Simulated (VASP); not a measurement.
A run of VASP 6.6.1 is set up as follows.

Contents of INCAR:

```
PREC = Accurate
ENCUT = 520
EDIFF = 1E-6
ISMEAR = 0
SIGMA = 0.01
LREAL = F
LASPH = T
NELM = 150
ALGO = Normal
ISIF = 2
LWAVE = F
LCHARG = F
MAGMOM = 0 0 0 0 0 0
LORBIT = 11
LSORBIT = T
GGA_COMPAT = F
LORBMOM = T
GGA = PS
IBRION = 2
NSW = 50
EDIFFG = -0.002
KPAR = 4
```

File KPOINTS:

```
Automatic mesh
0
Gamma
  6 6 6
```

POSCAR

```
CdS
1.0
   -0.0145614170      2.9050026866      2.9050026866
    2.9050026866     -0.0145614170      2.9050026866
    2.9050026866      2.9050026866     -0.0145614170
Cd S
1 1
Direct
    0.0000000000      0.0000000000      0.0000000000
    0.7500000000      0.7500000000      0.7500000000
```

Potentials or basis: VASP PAW PBE potentials, release 64 (Cd, S).

Command:

```console
$ cat potpaw_PBE.64/Cd/POTCAR potpaw_PBE.64/S/POTCAR > POTCAR
$ mpirun -np 4 vasp_ncl > vasp.out
```

(1) What does it give for the net moment?

(2) Predict the energy gained by relaxing.

Results:

(1) 0.00 μB per cell.

(2) 0.2 meV/atom.

Caveat: the cell differs from its parent crystal (equal xy, yz and zx engineering shears of -0.5 %).

Cost: the PBEsol relaxation with spin-orbit coupling behind this (2 atoms in its input) took 85 s on 4 MPI ranks of virtual AMD Turin. The host was shared with other jobs.
